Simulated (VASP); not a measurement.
# Al (a cell with a defect) in VASP: single point with PBE

Aim: the single point of Al (a cell with a defect) with PBE.

All numbers are computed with VASP 6.6.1; they aren't measurements. Logs are shortened: lines on timing, memory, paths and dates and some standing lists are left out, and cuts for length are marked.

### Step 1. The cell of the first run

The cell holds a defect, 33 atoms: a = 8.105 Å, b = 8.105 Å, c = 8.105 Å, α = 90.00°, β = 90.00°, γ = 90.00°.

### Step 2. Single point, PBE

File INCAR:

```
SYSTEM = Al
PREC = Accurate ; ENCUT = 520
EDIFF = 1E-6 ; ISMEAR = 0
SIGMA = 0.1 ; LREAL = Auto
LASPH = .True. ; NELM = 60
ALGO = Normal ; ISIF = 2
LWAVE = .False. ; LCHARG = .False.
GGA = PE ; NBANDS = 72
```

File KPOINTS:

```
regular mesh
0
Gamma
  2 2 2
  0 0 0
```

File POSCAR:

```
Al
1.0
    8.1048400000      0.0000000000      0.0000000000
    0.0000000000      8.1048400000      0.0000000000
    0.0000000000      0.0000000000      8.1048400000
Al
33
Direct
    0.4999141254      0.0064714418      0.0054746300
    0.7322265461      0.2607699844     -0.0059489145
    0.7512355580      0.0121534787      0.2540179695
   -0.0000768676     -0.0085151588      0.0115823385
    0.2676115753      0.2607654192     -0.0059474339
    0.4999232557      0.5127523801      0.0124666249
    0.7468317697      0.7586313857      0.0079432783
    0.2486008360      0.0121481732      0.2540148849
    0.4999217751      0.2585044245      0.2433784011
    0.7617851802      0.4990846210      0.2622766150
    0.4999210348     -0.0057822240      0.5011139023
    0.6990816598      0.2525199757      0.5089798195
    0.7437462060      0.0118605673      0.7556970896
   -0.0000820497      0.5312959910     -0.0160035238
    0.2530064751      0.7586374315      0.0079572206
   -0.0000825433      0.2631178407      0.1622629194
    0.2380534347      0.4990895564      0.2622795762
    0.4999107940      0.7578101480      0.2526102921
   -0.0000834070     -0.0138365471      0.5023637728
    0.3007695402      0.2525196056      0.5089795727
    0.4999227622      0.5203927530      0.4981867625
    0.7394688853      0.7654159737      0.5024586543
    0.2560917921      0.0118664897      0.7557016548
    0.4999211582      0.2619407663      0.7635436357
    0.7398588991      0.5121800060      0.7549952868
   -0.0000731662      0.7535196253      0.2543694879
   -0.0000716856      0.2972542333      0.4588440981
    0.2603666451      0.7654142463      0.5024489071
   -0.0000825433      0.2533546622      0.7809680389
    0.2599784820      0.5121744538      0.7549914619
    0.4999246129      0.7612501912      0.7563131413
   -0.0000826667      0.7917169247      0.7699910177
   -0.0000851343      0.5814829164      0.5447864486
```

Potentials or basis: VASP PAW PBE potentials, release 64 (Al).

Launch:

```console
cat potpaw_PBE.64/Al/POTCAR > POTCAR
mpirun -np 1 vasp_std > vasp.out
```

OUTCAR:

```text
SYSTEM = Al
   PREC = Accurate
   ENCUT = 520
   EDIFF = 1E-6
   ISMEAR = 0
   LREAL = Auto
   LASPH = .True.
   NELM = 60
   ISIF = 2
   GGA = PE

 ion  position               nearest neighbor table
   1  0.500  0.006  0.005-   5 2.79   2 2.79   9 2.81  23 2.83  13 2.83  31 2.83  15 2.84   7 2.84
                            18 2.84  24 2.85   8 2.87   3 2.87
   2  0.732  0.261  0.994-  16 2.56  24 2.65   9 2.76  29 2.77   6 2.78   1 2.79  13 2.79  25 2.81
                            10 2.92   3 2.92   4 3.08  14 3.09
   3  0.751  0.012  0.254-   4 2.82  22 2.84   9 2.85  19 2.86  11 2.86   7 2.86   1 2.87  12 2.87
                            18 2.90  26 2.91   2 2.92  16 2.96
   4  1.000  0.991  0.012-  16 2.52  32 2.54  26 2.76  15 2.79   7 2.79   8 2.82   3 2.82  29 2.83
                            23 2.94  13 2.94   5 3.08   2 3.08
   5  0.268  0.261  0.994-  16 2.56  24 2.65   9 2.76  29 2.77   6 2.78   1 2.79  23 2.79  30 2.81
                            17 2.92   8 2.92   4 3.08  14 3.09
   6  0.500  0.513  0.012-  18 2.78   2 2.78   5 2.78   9 2.78   7 2.82  15 2.82  25 2.85  30 2.85
                            24 2.86  31 2.89  10 2.94  17 2.94
   7  0.747  0.759  0.008-  14 2.76   4 2.79  18 2.82   6 2.82  32 2.83   1 2.84  31 2.86  25 2.86
                            26 2.86   3 2.86  13 2.90  10 2.95
   8  0.249  0.012  0.254-   4 2.82  28 2.84   9 2.85  19 2.86  11 2.86  15 2.86   1 2.87  20 2.87
                            18 2.90  26 2.91   5 2.92  16 2.96
   9  0.500  0.259  0.243-  20 2.69  12 2.69   2 2.76   5 2.76   6 2.78   1 2.81   3 2.85   8 2.85
[... 37 lines left out ...]
  28  0.260  0.765  0.502-  33 2.61  11 2.68  19 2.77  21 2.78  18 2.81  31 2.83   8 2.84  23 2.86
                            30 2.90  17 2.91  26 2.92  32 3.03
  29  1.000  0.253  0.781-  27 2.63   2 2.77   5 2.77  14 2.79   4 2.83  23 2.86  13 2.86  30 2.98
                            25 2.98  16 3.09  19 3.13  33 3.28  12 3.29  20 3.29
  30  0.260  0.512  0.755-  33 2.77  31 2.80  24 2.81   5 2.81  14 2.81  21 2.85   6 2.85  15 2.86
                            28 2.90  20 2.92  29 2.98  32 3.10
  31  0.500  0.761  0.756-  11 2.80  25 2.80  30 2.80  22 2.83  28 2.83   1 2.83  13 2.83  23 2.83
                             7 2.86  15 2.86  21 2.86   6 2.89
  32  1.000  0.792  0.770-  33 2.50   4 2.54  19 2.68  14 2.73  13 2.74  23 2.74   7 2.83  15 2.83
                            22 3.03  28 3.03  25 3.10  30 3.10
  33  1.000  0.581  0.545-  27 2.41  32 2.50  22 2.61  28 2.61  26 2.74  25 2.77  30 2.77  10 3.07
                            17 3.07  29 3.28  19 3.30

  LATTYP: Found a simple cubic cell.
 ALAT       =     8.1048400000

  Lattice vectors:

 A1 = (   8.1048400000,   0.0000000000,   0.0000000000)
 A2 = (   0.0000000000,   8.1048400000,   0.0000000000)
 A3 = (   0.0000000000,   0.0000000000,   8.1048400000)

Analysis of symmetry for initial positions (statically):
=====================================================================
 Subroutine PRICEL returns:
 Original cell was already a primitive cell.

 Routine SETGRP: Setting up the symmetry group for a
 simple cubic supercell.

 Subroutine GETGRP returns: Found  1 space group operations
 (whereof  1 operations were pure point group operations)
 out of a pool of 48 trial point group operations.

The static configuration has the point symmetry C_1 .

Analysis of symmetry for dynamics (positions and initial velocities):
=====================================================================
 Subroutine PRICEL returns:
 Original cell was already a primitive cell.

 Routine SETGRP: Setting up the symmetry group for a
 simple cubic supercell.

 Subroutine GETGRP returns: Found  1 space group operations
 (whereof  1 operations were pure point group operations)
 out of a pool of 48 trial point group operations.

The dynamic configuration has the point symmetry C_1 .

 Subroutine INISYM returns: Found  1 space group operations
 (whereof  1 operations are pure point group operations),
 and found     1 'primitive' translations

----------------------------------------------------------------------------------------

                                     Primitive cell

  volume of cell :     532.3942

  direct lattice vectors                    reciprocal lattice vectors
     8.104840000  0.000000000  0.000000000     0.123383065  0.000000000  0.000000000
     0.000000000  8.104840000  0.000000000     0.000000000  0.123383065  0.000000000
     0.000000000  0.000000000  8.104840000     0.000000000  0.000000000  0.123383065

  length of vectors
     8.104840000  8.104840000  8.104840000     0.123383065  0.123383065  0.123383065

  position of ions in fractional coordinates (direct lattice)
     0.499914125  0.006471442  0.005474630
     0.732226546  0.260769984  0.994051085
     0.751235558  0.012153479  0.254017969
     0.999923132  0.991484841  0.011582338
     0.267611575  0.260765419  0.994052566
     0.499923256  0.512752380  0.012466625
[... 25 lines left out ...]
     0.999917333  0.791716925  0.769991018
     0.999914866  0.581482916  0.544786449

[... 50 lines left out ...]

  Length of vectors
     0.061691532  0.061691532  0.061691532

  Shift w.r.t. Gamma in fractional coordinates (k-lattice)
     0.000000000  0.000000000  0.000000000

 Subroutine IBZKPT returns following result:
 ===========================================

 Found      8 irreducible k-points:

 Following reciprocal coordinates:
            Coordinates               Weight
  0.000000  0.000000  0.000000      1.000000
  0.500000  0.000000  0.000000      1.000000
  0.000000  0.500000  0.000000      1.000000
  0.000000  0.000000  0.500000      1.000000
  0.500000  0.500000  0.000000      1.000000
  0.000000  0.500000  0.500000      1.000000
  0.500000  0.000000  0.500000      1.000000
  0.500000  0.500000  0.500000      1.000000
   k-points           NKPTS =      8   k-points in BZ     NKDIM =      8   number of bands    NBANDS=     72
   number of dos      NEDOS =    301   number of ions     NIONS =     33
   total plane-waves  NPLWV = 216000
   dimension x,y,z NGX =    60 NGY =   60 NGZ =   60
   dimension x,y,z NGXF=   120 NGYF=  120 NGZF=  120
   ions per type =              33
   NGX,Y,Z   is equivalent  to a cutoff of  12.31, 12.31, 12.31 a.u.
   NGXF,Y,Z  is equivalent  to a cutoff of  24.61, 24.61, 24.61 a.u.
 SYSTEM =  Al
   PREC   = accura    normal or accurate (medium, high low for compatibility)
   ISTART =      0    job   : 0-new  1-cont  2-samecut
   ICHARG =      2    charge: 1-file 2-atom 10-const
   ISPIN  =      1    spin polarized calculation?
   LNONCOLLINEAR =      F non collinear calculations
   LSORBIT =      F    spin-orbit coupling
   LASPH  =      T    aspherical Exc in radial PAW
   ENCUT  =  520.0 eV  38.22 Ry    6.18 a.u.  15.07 15.07 15.07*2*pi/ulx,y,z
   NELM   =     60;   NELMIN=  2; NELMDL= -5     # of ELM steps
   EDIFF  = 0.1E-05   stopping-criterion for ELM
   LREAL  =      T    real-space projection
   EDIFFG = 0.1E-04   stopping-criterion for IOM
   NSW    =      0    number of steps for IOM
   IBRION =     -1    ionic relax: 0-MD 1-quasi-New 2-CG
   NFREE  =      0    steps in history (QN), initial steepest desc. (CG)
   ISIF   =      2    stress and relaxation
   ISYM   =      2    0-nonsym 1-usesym 2-fastsym
   POTIM  = 0.5000    time-step for ionic-motion
   TEBEG  =    0.0;   TEEND  =   0.0 temperature during run
   PSTRESS=    0.0 pullay stress
   NELECT =      99.0000    total number of electrons
   NUPDOWN=      -1.0000    fix difference up-down
   EMIN   =  10.00;   EMAX   =-10.00  energy-range for DOS
   EFERMI =   0.00;   METHOD = LEGACY
   ISMEAR =     0;   SIGMA  =   0.10  broadening in eV -4-tet -1-fermi 0-gaus
   EFERMI_NEDOS =   21; number of points for ismear=-14 and -15
   IALGO  =     38    algorithm
   IMIX   =      4    mixing-type and parameters
     AMIX     =   0.40;   BMIX     =  1.00
     AMIX_MAG =   1.60;   BMIX_MAG =  1.00
  volume/ion in A,a.u.               =      16.13       108.87
  Fermi-wavevector in a.u.,A,eV,Ry     =   0.934420  1.765798 11.879800  0.873141
  Thomas-Fermi vector in A             =   2.061223
   LORBIT       =      0    0 simple, 1 ext, 2 COOP (PROOUT), +10 PAW based schemes
   GGA     = PE    functional components
   LHFCALC =     F    Hartree Fock is set to
   AEXX    =    0.0000 exact exchange contribution
   IVDW    =     0    specifies the selected vdW correction
   LEPSILON=     F    determine dielectric tensor
   LRPA    =     F    only Hartree local field effects (RPA)
 non-spin polarized calculation
 Gauss-broadening in eV      SIGMA  =   0.10
  energy-cutoff  :      520.00
  volume of cell :      532.39
 maximum number of plane-waves:     14400
   NGX = 31   NGY = 31   NGZ = 31

 number of electron      99.0000000 magnetization

 Free energy of the ion-electron system (eV)
  ---------------------------------------------------
  ext. energy  EPLUGINS =         0.00000000
  ---------------------------------------------------
  free energy    TOTEN  =      -121.43873537 eV

  energy without entropy =     -121.38695693  energy(sigma->0) =     -121.41284615

 E-fermi :   7.8428     XC(G=0): -10.2657

 val. band max:        7.8390376236   @ k =   0.0000   0.0000   0.0000
 cond. band min:       7.8587564009   @ k =   0.5000   0.0000   0.0000
 fundamental gap:      0.0197187772
 Fermi energy:         7.8428295589

 k-point     1 :       0.0000    0.0000    0.0000
  band No.  band energies     occupation
      1      -3.0848      2.00000
      2      -1.0721      2.00000
      3      -1.0311      2.00000
      4      -0.8537      2.00000
      5      -0.7278      2.00000
      6      -0.7114      2.00000
[... 501 lines left out ...]
     60      11.0999      0.00000
     61      11.1553      0.00000
 [bands above 61 left out]

------------------------ aborting loop because EDIFF is reached ----------------------------------------

  FORCE on cell =-STRESS in cart. coord.  units (eV):
  Direction    XX          YY          ZZ          XY          YZ          ZX
  --------------------------------------------------------------------------------------
  -------------------------------------------------------------------------------------
  Total       14.9115277     16.0185884     15.1828093      0.0002684      2.1816336      0.0010146
  in kB       44.8744753     48.2060435     45.6908653      0.0008078      6.5653677      0.0030534
  external PRESSURE =      46.2571280 kB  Pullay stress =       0.0000000 kB

 VOLUME and BASIS-vectors are now :
 -----------------------------------------------------------------------------
  energy-cutoff  :      520.00
  volume of cell :      532.39
      direct lattice vectors                 reciprocal lattice vectors
     8.104840000  0.000000000  0.000000000     0.123383065  0.000000000  0.000000000
     0.000000000  8.104840000  0.000000000     0.000000000  0.123383065  0.000000000
     0.000000000  0.000000000  8.104840000     0.000000000  0.000000000  0.123383065

 POSITION                                       TOTAL-FORCE (eV/Angst)
 -----------------------------------------------------------------------------------
      4.05172      0.05245      0.04437         0.001024      0.009201     -0.000496
      5.93458      2.11350      8.05662         0.007828      0.017059      0.007951
      6.08864      0.09850      2.05877         0.025329      0.027362      0.009560
      8.10422      8.03583      0.09387         0.000352      0.053905     -0.066671
      2.16895      2.11346      8.05664        -0.006927      0.017259      0.008499
      4.05180      4.15578      0.10104         0.000300      0.010394     -0.015737
[... 25 lines left out ...]
      8.10417      6.41674      6.24065         0.000372     -0.189575      0.063915
      8.10415      4.71283      4.41541        -0.000207      0.036902     -0.334965
 -----------------------------------------------------------------------------------
    total drift:                                0.000634      0.015232     -0.014258

  FREE ENERGIE OF THE ION-ELECTRON SYSTEM (eV)
  ---------------------------------------------------
  free  energy   TOTEN  =      -121.4387353720 eV

  energy  without entropy=     -121.3869569321  energy(sigma->0) =     -121.41284615
```

Wall time 2.8 min (1 thread of Intel Xeon 6975P-C (Granite Rapids), shared host); peak memory 0.55 GiB.

What came out:

- Free energy: -121.4387 eV
- Pressure: 4.6 GPa
- Largest force: 0.337 eV/Å
- Band gap on the k mesh: zero (an odd number of electrons rules out a gap without spin polarisation)

Forces in eV/Å, atoms in the order of the input:
```
Al   0.001  0.009  0.000
Al   0.008  0.017  0.008
Al   0.025  0.027  0.010
Al   0.000  0.054 -0.067
Al  -0.007  0.017  0.008
Al   0.000  0.010 -0.016
Al   0.013  0.006  0.013
Al  -0.025  0.028  0.011
Al   0.001  0.025 -0.008
Al   0.033  0.002  0.041
Al   0.000  0.014  0.017
Al  -0.052  0.017  0.021
Al   0.046 -0.010  0.012
Al   0.000 -0.008  0.016
Al  -0.013  0.005  0.013
Al   0.000  0.022  0.013
Al  -0.033  0.001  0.040
Al  -0.001  0.007 -0.002
Al   0.000 -0.134  0.095
Al   0.051  0.017  0.022
Al   0.000  0.023  0.013
Al  -0.043  0.027 -0.020
Al  -0.045 -0.010  0.012
Al   0.000  0.024  0.035
Al   0.082  0.025 -0.020
Al  -0.001  0.062 -0.062
Al  -0.001 -0.220  0.069
Al   0.043  0.027 -0.020
Al   0.000  0.044  0.041
Al  -0.083  0.027 -0.020
Al   0.000 -0.001 -0.002
Al   0.000 -0.190  0.064
Al   0.000  0.037 -0.335
```

Levels at points of the mesh, in eV from the Fermi level:
| k point | band 46 | band 47 | band 48 | band 49 | band 50 | band 51 | band 52 | band 53 |
| --- | --- | --- | --- | --- | --- | --- | --- | --- |
| (0.00, 0.00, 0.00) | -0.07 | 0.00 | 0.28 | 0.52 | 0.54 | 0.60 | 0.70 | 0.83 |
| (0.50, 0.00, 0.00) | -0.28 | -0.28 | -0.14 | -0.13 | -0.07 | 0.02 | 0.29 | 0.77 |
| (0.00, 0.50, 0.00) | -0.28 | -0.26 | -0.18 | -0.15 | -0.06 | 0.05 | 0.24 | 0.69 |
| (0.00, 0.00, 0.50) | -0.28 | -0.27 | -0.25 | -0.21 | -0.10 | 0.11 | 0.28 | 0.75 |
| (0.50, 0.50, 0.00) | -0.40 | -0.36 | -0.24 | 0.61 | 0.66 | 0.90 | 1.00 | 1.06 |
| (0.00, 0.50, 0.50) | -0.39 | -0.36 | -0.22 | 0.67 | 0.69 | 0.91 | 0.96 | 1.07 |
| (0.50, 0.00, 0.50) | -0.39 | -0.36 | -0.26 | 0.64 | 0.72 | 0.89 | 0.94 | 1.08 |
| (0.50, 0.50, 0.50) | -0.58 | -0.55 | -0.54 | -0.49 | -0.48 | -0.41 | -0.39 | -0.36 |

Caveat: the k points lie up to 0.39 Å⁻¹ apart, too coarse for converged energies and pressures of a metal.
